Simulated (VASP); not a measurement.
# ScBSbP3 (Pmmm) in VASP: single point with PBE

Aim: the single point of ScBSbP3 with PBE.

All numbers are computed with VASP 6.6.1; they aren't measurements. Logs are shortened: lines on timing, memory, paths and dates and some standing lists are left out, and cuts for length are marked.

### 1 The cell of the first run

The structure is orthorhombic, space group Pmmm (No. 47). The conventional cell has a = 3.527 Å, b = 4.214 Å, c = 8.657 Å, α = 90.00°, β = 90.00°, γ = 90.00°. Sc (site symmetry mmm) has 12 P at 2.75 to 3.56 Å and 2 Sc at 3.53 Å within 3.6 Å. Within 2.8 Å of B (site symmetry mmm) lie 2 Sb at 2.11 Å. Within 2.8 Å of Sb (site symmetry mmm) lie 2 B at 2.11 Å and 4 P at 2.72 Å. Within 3.0 Å of P (site symmetry mm2) lie 1 P at 2.26 Å and 2 Sb at 2.72 Å. Within 3.0 Å of P (site symmetry mmm) lie 2 P at 2.26 Å and 4 Sc at 2.75 Å.

The cell was generated, and may not be a known phase.

### 2 Single point, PBE

File INCAR:

```
SYSTEM = ScBSbP3
  ALGO = Normal
  EDIFF = 1E-6
  ENCUT = 560
  GGA = PE
  GGA_COMPAT = .FALSE.
  ISIF = 2
  ISMEAR = 0
  LASPH = .TRUE.
  LCHARG = .FALSE.
  LREAL = .FALSE.
  LWAVE = .FALSE.
  NBANDS = 31
  NELM = 120
  PREC = Accurate
  SIGMA = 0.1
```

File KPOINTS:

```
k-points
0
G
  10 8 6
  0 0 0
```

File POSCAR:

```
ScBSbP3
1.0
    4.2141534302      0.0000000000      0.0000000000
    0.0000000000      3.5269535664      0.0000000000
    0.0000000000      0.0000000000      8.6572222079
Sc B Sb P
1 1 1 3
Direct
    0.0000000000      0.0000000000      0.0000000000
    0.0000000000      0.0000000000      0.5000000000
    0.5000000000      0.0000000000      0.5000000000
    0.5000000000      0.5000000000      0.7385867402
    0.5000000000      0.5000000000      0.2614132598
    0.5000000000      0.5000000000      0.0000000000
```

Potentials or basis: VASP PAW PBE potentials, release 64 (Sc_sv, B, Sb_d_GW, P).

On the command line:

```
> cat potpaw_PBE.64/Sc_sv/POTCAR potpaw_PBE.64/B/POTCAR potpaw_PBE.64/Sb_d_GW/POTCAR potpaw_PBE.64/P/POTCAR > POTCAR
> mpirun -np 1 vasp_std > vasp.out
```

OUTCAR:

```text
SYSTEM = ScBSbP3
   EDIFF = 1E-6
   ENCUT = 560
   GGA = PE
   ISIF = 2
   ISMEAR = 0
   LASPH = .TRUE.
   LREAL = .FALSE.
   NELM = 120
   PREC = Accurate

 ion  position               nearest neighbor table
   1  0.000  0.000  0.000-   6 2.75   6 2.75   6 2.75   6 2.75
   2  0.000  0.000  0.500-   3 2.11   3 2.11
   3  0.500  0.000  0.500-   2 2.11   2 2.11   5 2.72   4 2.72   5 2.72   4 2.72
   4  0.500  0.500  0.739-   6 2.26   3 2.72   3 2.72
   5  0.500  0.500  0.261-   6 2.26   3 2.72   3 2.72
   6  0.500  0.500  0.000-   4 2.26   5 2.26   1 2.75   1 2.75   1 2.75   1 2.75

  LATTYP: Found a simple orthorhombic cell.
 ALAT       =     3.5269535664
 B/A-ratio  =     1.1948423337
 C/A-ratio  =     2.4545892212

  Lattice vectors:

 A1 = (   0.0000000000,  -3.5269535664,   0.0000000000)
 A2 = (   4.2141534302,   0.0000000000,   0.0000000000)
 A3 = (   0.0000000000,   0.0000000000,   8.6572222079)

Analysis of symmetry for initial positions (statically):
=====================================================================
 Subroutine PRICEL returns:
 Original cell was already a primitive cell.

 Routine SETGRP: Setting up the symmetry group for a
 simple orthorhombic supercell.

 Subroutine GETGRP returns: Found  8 space group operations
 (whereof  8 operations were pure point group operations)
 out of a pool of  8 trial point group operations.

The static configuration has the point symmetry D_2h.

Analysis of symmetry for dynamics (positions and initial velocities):
=====================================================================
 Subroutine PRICEL returns:
 Original cell was already a primitive cell.

 Routine SETGRP: Setting up the symmetry group for a
 simple orthorhombic supercell.

 Subroutine GETGRP returns: Found  8 space group operations
 (whereof  8 operations were pure point group operations)
 out of a pool of  8 trial point group operations.

The dynamic configuration has the point symmetry D_2h.

 Subroutine INISYM returns: Found  8 space group operations
 (whereof  8 operations are pure point group operations),
 and found     1 'primitive' translations

----------------------------------------------------------------------------------------

                                     Primitive cell

[... 98 lines left out ...]
   EDIFF  = 0.1E-05   stopping-criterion for ELM
   LREAL  =      F    real-space projection
   EDIFFG = 0.1E-04   stopping-criterion for IOM
   NSW    =      0    number of steps for IOM
   IBRION =     -1    ionic relax: 0-MD 1-quasi-New 2-CG
   NFREE  =      0    steps in history (QN), initial steepest desc. (CG)
   ISIF   =      2    stress and relaxation
   ISYM   =      2    0-nonsym 1-usesym 2-fastsym
   POTIM  = 0.5000    time-step for ionic-motion
   TEBEG  =    0.0;   TEEND  =   0.0 temperature during run
   PSTRESS=    0.0 pullay stress
   NELECT =      44.0000    total number of electrons
   NUPDOWN=      -1.0000    fix difference up-down
   EMIN   =  10.00;   EMAX   =-10.00  energy-range for DOS
   EFERMI =   0.00;   METHOD = LEGACY
   ISMEAR =     0;   SIGMA  =   0.10  broadening in eV -4-tet -1-fermi 0-gaus
   EFERMI_NEDOS =   21; number of points for ismear=-14 and -15
   IALGO  =     38    algorithm
   IMIX   =      4    mixing-type and parameters
     AMIX     =   0.40;   BMIX     =  1.00
     AMIX_MAG =   1.60;   BMIX_MAG =  1.00
  volume/ion in A,a.u.               =      21.45       144.72
  Fermi-wavevector in a.u.,A,eV,Ry     =   1.144800  2.163358 17.831338  1.310566
  Thomas-Fermi vector in A             =   2.281490
   LORBIT       =      0    0 simple, 1 ext, 2 COOP (PROOUT), +10 PAW based schemes
   GGA     = PE    functional components
   LHFCALC =     F    Hartree Fock is set to
   AEXX    =    0.0000 exact exchange contribution
   IVDW    =     0    specifies the selected vdW correction
   LEPSILON=     F    determine dielectric tensor
   LRPA    =     F    only Hartree local field effects (RPA)
 non-spin polarized calculation
 Gauss-broadening in eV      SIGMA  =   0.10
  energy-cutoff  :      560.00
  volume of cell :      128.67
 maximum number of plane-waves:      3904
 NGX is ok and might be reduce to    36

 number of electron      44.0000000 magnetization

 Free energy of the ion-electron system (eV)
  ---------------------------------------------------
  ext. energy  EPLUGINS =         0.00000000
  ---------------------------------------------------
  free energy    TOTEN  =       -29.09414712 eV

  energy without entropy =      -29.07767245  energy(sigma->0) =      -29.08590979

 E-fermi :   4.8391     XC(G=0):  -9.6469

 val. band max:        4.8319945021   @ k =   0.0000   0.0000   0.0000
 cond. band min:       4.8441117297   @ k =   0.5000   0.2500   0.1667
 fundamental gap:      0.0121172276
 Fermi energy:         4.8391111526

 k-point     1 :       0.0000    0.0000    0.0000
  band No.  band energies     occupation
      1     -45.7199      2.00000
      2     -24.7055      2.00000
      3     -24.6774      2.00000
      4     -24.6684      2.00000
      5     -24.6064      2.00000
      6     -24.5864      2.00000
[... 805 lines left out ...]
     30       8.0583      0.00000
     31       8.2005      0.00000

 [... further k-points ...]

------------------------ aborting loop because EDIFF is reached ----------------------------------------

  FORCE on cell =-STRESS in cart. coord.  units (eV):
  Direction    XX          YY          ZZ          XY          YZ          ZX
  --------------------------------------------------------------------------------------
  -------------------------------------------------------------------------------------
  Total        0.0126078     -0.0037866     -0.1261342      0.0000000      0.0000000      0.0000000
  in kB        0.1569856     -0.0471485     -1.5705612      0.0000000      0.0000000      0.0000000
  external PRESSURE =      -0.4869080 kB  Pullay stress =       0.0000000 kB

 VOLUME and BASIS-vectors are now :
 -----------------------------------------------------------------------------
  energy-cutoff  :      560.00
  volume of cell :      128.67
      direct lattice vectors                 reciprocal lattice vectors
     4.214153430  0.000000000  0.000000000     0.237295584  0.000000000  0.000000000
     0.000000000  3.526953566  0.000000000     0.000000000  0.283530810  0.000000000
     0.000000000  0.000000000  8.657222208     0.000000000  0.000000000  0.115510492

 POSITION                                       TOTAL-FORCE (eV/Angst)
 -----------------------------------------------------------------------------------
      0.00000      0.00000      0.00000         0.000000     -0.000000     -0.000000
      0.00000      0.00000      4.32861         0.000000     -0.000000     -0.000000
      2.10708      0.00000      4.32861         0.000000     -0.000000     -0.000000
      2.10708      1.76348      6.39411         0.000000     -0.000000      0.022929
      2.10708      1.76348      2.26311         0.000000      0.000000     -0.022929
      2.10708      1.76348      0.00000         0.000000     -0.000000     -0.000000
 -----------------------------------------------------------------------------------
    total drift:                                0.000000     -0.000000      0.000000

  FREE ENERGIE OF THE ION-ELECTRON SYSTEM (eV)
  ---------------------------------------------------
  free  energy   TOTEN  =       -29.0941471239 eV

  energy  without entropy=      -29.0776724475  energy(sigma->0) =      -29.08590979
```

OSZICAR:

```text
N       E                     dE             d eps       ncg     rms          rms(c)
DAV:   1     0.376885949922E+03    0.37689E+03   -0.17497E+04 11144   0.976E+03
DAV:   2     0.206589349768E+02   -0.35623E+03   -0.34110E+03 11744   0.160E+03
DAV:   3    -0.288250023473E+02   -0.49484E+02   -0.47821E+02 13828   0.208E+02
DAV:   4    -0.319575007724E+02   -0.31325E+01   -0.30764E+01 12813   0.383E+01
DAV:   5    -0.321047670021E+02   -0.14727E+00   -0.14614E+00 10889   0.813E+00    0.141E+01
DAV:   6    -0.292627158088E+02    0.28421E+01   -0.83911E+00 11600   0.299E+01    0.651E+00
DAV:   7    -0.292187127859E+02    0.44003E-01   -0.21022E+00 13192   0.129E+01    0.530E+00
DAV:   8    -0.291253031792E+02    0.93410E-01   -0.75189E-01 12224   0.674E+00    0.178E+00
DAV:   9    -0.290995055689E+02    0.25798E-01   -0.22352E-01 12110   0.413E+00    0.501E-01
DAV:  10    -0.290946623652E+02    0.48432E-02   -0.28964E-02 11098   0.162E+00    0.227E-01
DAV:  11    -0.290941138037E+02    0.54856E-03   -0.22393E-03 12498   0.448E-01    0.137E-01
DAV:  12    -0.290942581610E+02   -0.14436E-03   -0.83917E-04 12758   0.213E-01    0.676E-02
DAV:  13    -0.290941523303E+02    0.10583E-03   -0.21605E-04 11398   0.112E-01    0.219E-02
DAV:  14    -0.290941470300E+02    0.53003E-05   -0.44323E-05 12159   0.411E-02    0.481E-03
DAV:  15    -0.290941471239E+02   -0.93910E-07   -0.45664E-06  8914   0.221E-02
   1 F= -.29094147E+02 E0= -.29085910E+02  d E =-.164747E-01
```

stdout:

```text
POSCAR found type information on POSCAR ScB SbP
 POSCAR found :  4 types and       6 ions
 scaLAPACK will be used
 LDA part: xc-table for (Slater+PW92), standard interpolation
 POSCAR, INCAR and KPOINTS ok, starting setup
 FFT: planning ... GRIDC
 FFT: planning ... GRID_SOFT
 FFT: planning ... GRID
 WAVECAR not read
 entering main loop
```

Wall time 9.5 min (1 thread of Intel Xeon 6975P-C (Granite Rapids), shared host); peak memory 0.71 GiB.

What came out:

| Property | Result |
| --- | --- |
| Free energy | -29.0941 eV |
| Pressure | 0.0 GPa |
| Largest force | 0.023 eV/Å |
| Band gap on the k mesh | zero (bands 22 and 23 overlap by 1.40 eV) |

Forces on the atoms (eV/Å):
```
Sc   0.000  0.000  0.000
B    0.000  0.000  0.000
Sb   0.000  0.000  0.000
P    0.000  0.000  0.023
P    0.000  0.000 -0.023
P    0.000  0.000  0.000
```

Stress tensor (GPa, compression positive):
```
 0.02  0.00  0.00
 0.00  0.00  0.00
 0.00  0.00 -0.16
```

Caveat: spin-orbit coupling is left out, which moves the levels of the heavy elements.
